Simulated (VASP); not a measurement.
# Ge (Fd-3m) in VASP: elastic constants with PBE

Aim: the elastic constants of Ge with PBE.

Everything below comes from runs of VASP 6.6.1. Logs are shortened: lines on timing, memory, paths and dates and some standing lists are left out, and cuts for length are marked.

## 1. The cell of the first run

The structure is cubic, space group Fd-3m (No. 227). Conventional cell: a = 5.354 Å, b = 5.354 Å, c = 5.354 Å, α = 90.00°, β = 90.00°, γ = 90.00°. Within 3.1 Å of Ge (site symmetry -43m) lie 4 Ge at 2.32 Å.

## 2. Elastic constants, PBE

The input, INCAR:

```
  PREC = Accurate
  ENCUT = 600
  EDIFF = 1E-8
  ISMEAR = 0
  SIGMA = 0.01
  LREAL = F
  LASPH = T
  NELM = 80
  ALGO = Normal
  ISIF = 3
  LWAVE = F
  LCHARG = T
  GGA = PE
  NBANDS = 21
  IBRION = 6
  NFREE = 2
  POTIM = 0.015
  NSW = 1
```

The input, KPOINTS:

```
regular mesh
0
Gamma
  14 14 14
```

The input, POSCAR:

```
Ge
1.0
    0.0000000000      2.6767533813      2.6767533813
    2.6767533813      0.0000000000      2.6767533813
    2.6767533813      2.6767533813      0.0000000000
Ge
2
Direct
    0.5000000000      0.5000000000      0.5000000000
    0.7500000000      0.7500000000      0.7500000000
```

Potentials or basis: VASP PAW PBE potentials, release 64 (Ge_d).

Launch:

```sh
$ cat potpaw_PBE.64/Ge_d/POTCAR > POTCAR
$ mpirun -np 1 vasp_std > vasp.out
```

OUTCAR:

```text
PREC = Accurate
   ENCUT = 600
   EDIFF = 1E-8
   ISMEAR = 0
   LREAL = F
   LASPH = T
   NELM = 80
   ISIF = 3
   GGA = PE
   IBRION = 6
   NFREE = 2
   POTIM = 0.015
   NSW = 1

 ion  position               nearest neighbor table
   1  0.500  0.500  0.500-   2 2.32   2 2.32   2 2.32   2 2.32
   2  0.750  0.750  0.750-   1 2.32   1 2.32   1 2.32   1 2.32

  LATTYP: Found a face centered cubic cell.
 ALAT       =     5.3535067626

  Lattice vectors:

 A1 = (   0.0000000000,   2.6767533813,   2.6767533813)
 A2 = (   2.6767533813,   0.0000000000,   2.6767533813)
 A3 = (   2.6767533813,   2.6767533813,   0.0000000000)

Analysis of symmetry for initial positions (statically):
=====================================================================
 Subroutine PRICEL returns:
 Original cell was already a primitive cell.

 Routine SETGRP: Setting up the symmetry group for a
 face centered cubic supercell.

 Subroutine GETGRP returns: Found 48 space group operations
 (whereof 24 operations were pure point group operations)
 out of a pool of 48 trial point group operations.

The static configuration has the point symmetry T_d .
 The point group associated with its full space group is O_h .

Analysis of symmetry for dynamics (positions and initial velocities):
=====================================================================
 Subroutine PRICEL returns:
 Original cell was already a primitive cell.

 Routine SETGRP: Setting up the symmetry group for a
 face centered cubic supercell.

 Subroutine GETGRP returns: Found 48 space group operations
 (whereof 24 operations were pure point group operations)
 out of a pool of 48 trial point group operations.

The dynamic configuration has the point symmetry T_d .
 The point group associated with its full space group is O_h .

[... 352 lines left out ...]
      5     -18.3215      2.00000
      6     -18.0047      2.00000
[... 565 lines left out ...]
     20      16.6916      0.00000
     21      17.0513      0.00000

 [... further k-points ...]

------------------------ aborting loop because EDIFF is reached ----------------------------------------

  FORCE on cell =-STRESS in cart. coord.  units (eV):
  Direction    XX          YY          ZZ          XY          YZ          ZX
  --------------------------------------------------------------------------------------
  -------------------------------------------------------------------------------------
  Total        5.2473915      5.2529143      5.2529143      0.0000000     -0.2511958      0.0000000
  in kB      219.1790156    219.4096975    219.4096975      0.0000000    -10.4922322      0.0000000
  external PRESSURE =     219.3328035 kB  Pullay stress =       0.0000000 kB
[... 17 lines left out ...]
  FREE ENERGIE OF THE ION-ELECTRON SYSTEM (eV)
  ---------------------------------------------------
  free  energy   TOTEN  =        -8.5114370746 eV

  energy  without entropy=       -8.5114370746  energy(sigma->0) =       -8.51143707

 INTERNAL STRAIN TENSORS FROM STRAINED CELLS
 ============================================

 INTERNAL STRAIN TENSOR FOR ION    1 for displacements in x,y,z  (eV/Angst):
          X           Y           Z          XY          YZ          ZX
  --------------------------------------------------------------------------------
  x    -0.00000    -0.00000    -0.00000     0.00000    16.75173     0.00000
  y    -0.00000     0.00000    -0.00000     0.00000     0.00000    16.75295
  z    -0.00000    -0.00000     0.00000    16.75152    -0.00000     0.00000

 INTERNAL STRAIN TENSORS FROM DISPLACED ATOMS
 ============================================

 INTERNAL STRAIN TENSOR FOR ION    1 for displacements in x,y,z  (eV/Angst):
          X           Y           Z          XY          YZ          ZX
  --------------------------------------------------------------------------------
  x    -0.00000     0.00000     0.00000     0.00000    16.74928     0.00000
  y     0.00000    -0.00000     0.00000     0.00000     0.00000    16.74928
  z     0.00000     0.00000    -0.00000    16.74928     0.00000     0.00000

 INTERNAL STRAIN TENSOR FOR ION    2 for displacements in x,y,z  (eV/Angst):
          X           Y           Z          XY          YZ          ZX
  --------------------------------------------------------------------------------
  x     0.00000     0.00000     0.00000     0.00000   -16.74928     0.00000
  y     0.00000     0.00000     0.00000     0.00000     0.00000   -16.74928
  z     0.00000     0.00000     0.00000   -16.74928     0.00000     0.00000

 Eigenvectors and eigenvalues of the dynamical matrix
 ----------------------------------------------------

   1 f  =   10.519275 THz    66.094555 2PiTHz  350.885248 cm-1    43.504207 meV
             X         Y         Z           dx          dy          dz
      2.676753  2.676753  2.676753     0.000000    0.138675    0.693375
      4.015130  4.015130  4.015130     0.000000   -0.138675   -0.693375
[... 16 lines left out ...]
   5 f  =    0.000000 THz     0.000000 2PiTHz    0.000000 cm-1     0.000000 meV
             X         Y         Z           dx          dy          dz
      2.676753  2.676753  2.676753     0.707107    0.000000    0.000000
      4.015130  4.015130  4.015130     0.707107    0.000000    0.000000

   6 f/i=    0.000000 THz     0.000001 2PiTHz    0.000005 cm-1     0.000001 meV
             X         Y         Z           dx          dy          dz
      2.676753  2.676753  2.676753     0.000000    0.204908    0.676766
      4.015130  4.015130  4.015130     0.000000    0.204908    0.676766

--------------------------------------------------------------------------------------------------------

 ELASTIC MODULI CONTR FROM IONIC RELAXATION (kBar)
 Direction    XX          YY          ZZ          XY          YZ          ZX
 --------------------------------------------------------------------------------
 XX          -0.0000      0.0000      0.0000      0.0000      0.0000      0.0000
 YY           0.0000     -0.0000      0.0000      0.0000      0.0000      0.0000
 ZZ           0.0000      0.0000     -0.0000      0.0000      0.0000      0.0000
 XY           0.0000      0.0000      0.0000   -712.8716      0.0000      0.0000
 YZ           0.0000      0.0000      0.0000      0.0000   -712.8716      0.0000
 ZX           0.0000      0.0000      0.0000      0.0000      0.0000   -712.8716
 --------------------------------------------------------------------------------

 TOTAL ELASTIC MODULI (kBar)
 Direction    XX          YY          ZZ          XY          YZ          ZX
 --------------------------------------------------------------------------------
 XX        1779.9805   1046.4381   1046.4381      0.0000      0.0000     -0.0000
 YY        1046.4381   1779.9805   1046.4381      0.0000     -0.0000      0.0000
 ZZ        1046.4381   1046.4381   1779.9805      0.0000     -0.0000     -0.0000
 XY           0.0000      0.0000      0.0000    719.0150      0.0000      0.0000
 YZ           0.0000     -0.0000     -0.0000      0.0000    719.0150      0.0000
 ZX          -0.0000      0.0000     -0.0000      0.0000      0.0000    719.0150
 --------------------------------------------------------------------------------
```

stdout:

```text
POSCAR found type information on POSCAR Ge
 POSCAR found :  1 types and       2 ions
 scaLAPACK will be used
 LDA part: xc-table for (Slater+PW92), standard interpolation
 POSCAR, INCAR and KPOINTS ok, starting setup
 FFT: planning ... GRIDC
 FFT: planning ... GRID_SOFT
 FFT: planning ... GRID
 WAVECAR not read
 entering main loop
 Found     1 degrees of freedom:
 Adding 6 more for cell shape distortion
 Finite differences POTIM= 0.01500 DOF=   7
 bond charge predicted
 Finite differences progress:
 bond charge predicted
 Finite differences progress:
 bond charge predicted
 Finite differences progress:
 bond charge predicted
 Finite differences progress:
 bond charge predicted
 Finite differences progress:
 bond charge predicted
 Finite differences progress:
 bond charge predicted
 Finite differences progress:
 bond charge predicted
 Finite differences progress:
 bond charge predicted
 Finite differences progress:
 bond charge predicted
 Finite differences progress:
 bond charge predicted
 Finite differences progress:
 bond charge predicted
 Finite differences progress:
 bond charge predicted
 Finite differences progress:
 bond charge predicted
 Finite differences progress:
```

Wall time 77 min (1 thread of Oxide Virtual Turin-like, shared host); peak memory 0.96 GiB.

What came out:

```
Elastic constants C11, C12, C44 : 200, 127, 72 GPa
Voigt bulk modulus              : 151 GPa
Highest phonon frequency at Γ   : 351 cm⁻¹
```

Phonon frequencies in cm⁻¹ (negative: imaginary):
| q point | frequencies |
| --- | --- |
| (0.000, 0.000, 0.000) | 0 0 0 351 351 351 |

Elastic tensor in Voigt notation (GPa, in the Cartesian axes of the cell as first typed):
```
200 127 127   0   0   0
127 200 127   0   0   0
127 127 200   0   0   0
  0   0   0  72   0   0
  0   0   0   0  72   0
  0   0   0   0   0  72
```

Clamped-ion elastic tensor (GPa):
```
200 127 127   0   0   0
127 200 127   0   0   0
127 127 200   0   0   0
  0   0   0 143   0   0
  0   0   0   0 143   0
  0   0   0   0   0 143
```

On the elastic constants: the cell is under a pressure of 21.9 GPa, the mean of the first three numbers on OUTCAR's first "in kB" line. That line isn't among those quoted here. By the convention of its IBRION = 6 tables, VASP leaves the pressure out of the nine constants of the upper-left block (C11, C12, …, C33). The slopes of stress against strain, which give the moduli and decide stability, include it. So 21.9 GPa was added to those nine, and the others, such as C44, are unchanged. That makes C11 200 GPa in place of 178, and the Voigt bulk modulus 151 GPa in place of 129. The table in the OUTCAR excerpt is as VASP printed it.

Caveat: the cell is under stress, which shifts elastic constants.
